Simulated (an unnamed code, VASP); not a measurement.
**Two plane-wave programs on NbN**

```xyz
2
Lattice="0.0000 2.1945 2.1945 2.1945 0.0000 2.1945 2.1945 2.1945 0.0000" Properties=species:S:1:pos:R:3 pbc="T T T"
Nb    2.1945    2.1945    2.1945
N     0.0000    0.0000    0.0000
```

Alike in both runs: task single point; functional LDA; k mesh 7 × 7 × 7; occupations gaussian, width 0.05 eV; collinear spin; Hubbard terms Nb d U = 3.0 eV.

```csv
,VASP,unnamed code
version,VASP 6.6.1,unnamed code
potentials or method,"VASP PAW LDA potentials, release 64 (Nb_sv, N)","scalar-relativistic, plane waves, PAW"
plane-wave cutoff (eV),600,420
valence electrons in the cell,18,18
```

|  | VASP | unnamed code | unnamed code less VASP |
| --- | --- | --- | --- |
| gap on the k mesh at the Fermi level (eV) | none | none | - |
| pressure (GPa) | -0.4 | -5.8 | -5.36 |
| net moment per atom (μB) | 0.00 | 0.04 | +0.040 |
| size of the moment on the site where the two differ most (μB) | 0.00 | 0.05 | +0.048 |

LDA's correlation is that of Perdew and Zunger in VASP and of Perdew and Wang (1992) in the unnamed code. Site moments also hang on the region over which each program counts them. The programs project onto different local orbitals, so the same U acts differently, and such runs can settle in different states. A gap of «none» marks a metal or a gap that the smearing closes. The unnamed code's warnings: filled band counts differ across k points, negative dielectric reading, seeded moment not kept, specified occupation not kept, symmetry narrowed by occupation matrices.

Run times:

|  | VASP | unnamed code |
| --- | --- | --- |
| wall time | not given | 21 s |
| run on | 1 core | 2 threads |
| processor | Intel Xeon 8259CL | Intel Xeon Platinum 8488C (Sapphire Rapids) |
| launch command | `mpirun -np 1 vasp_std > vasp.out` | `dft run input.yaml --threads 2 --pin off --max-ram 3072MiB --backend cpu --events-out ev --progress --plain --runs-dir out` |

Each run was timed once on a shared host, so it is rough. A run may also have computed things that aren't shown. The unnamed code was a development build. These times show the scale of the cost.
